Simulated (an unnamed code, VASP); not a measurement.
## Two plane-wave programs on BiTe

```
CELL_PARAMETERS angstrom
2.42271 1.39875 3.31729
-2.42271 1.39875 3.31729
0.00000 -2.79750 3.31729
ATOMIC_POSITIONS crystal
Bi 0.50000 0.50000 0.50000
Te 0.00000 0.00000 0.00000
```

Alike in both runs: functional PBE-based screened hybrid with a share of 0.25 of exact exchange and HFSCREEN = 0.3; k mesh 4 × 4 × 4; occupations fermi-dirac, width 0.05 eV; no spin polarisation.

|  | VASP | unnamed code |
| --- | --- | --- |
| version | VASP 6.6.1 | unnamed code |
| potentials or method | VASP PAW PBE potentials, release 64 (Bi_d, Te) | unnamed-code PAW |
| plane-wave cutoff (eV) | 400 | 420 |
| valence electrons in the cell | 21 | 31 |
| task | single point | band structure |

```tsv
	VASP	unnamed code	unnamed code less VASP
gap on the k mesh at the Fermi level (eV)	none	none	-
pressure (GPa)	-1.8	-1.5	+0.31
traceless stress, the component that is largest in VASP (GPa)	0.40	0.34	-0.054
```

VASP's potentials were made for PBE, not for PBE-based screened hybrid. A gap of «none» marks a metal or a gap that the smearing closes. VASP's potentials hold 21 valence electrons a cell and the unnamed code's 31, so a difference there can come from the potentials and not from the codes.

The k mesh is coarse, so the values compare programs but aren't converged. Neither program's run includes spin-orbit coupling.

How long it took:

- unnamed code: 31 s of wall time on 1 NVIDIA H100 GPU, with 2 threads of an AMD EPYC 7R13 (Zen 3).

Each run was timed once on a shared host, so it is rough. A run may also have computed things that aren't shown. The unnamed code was a development build. These times show the scale of the cost.
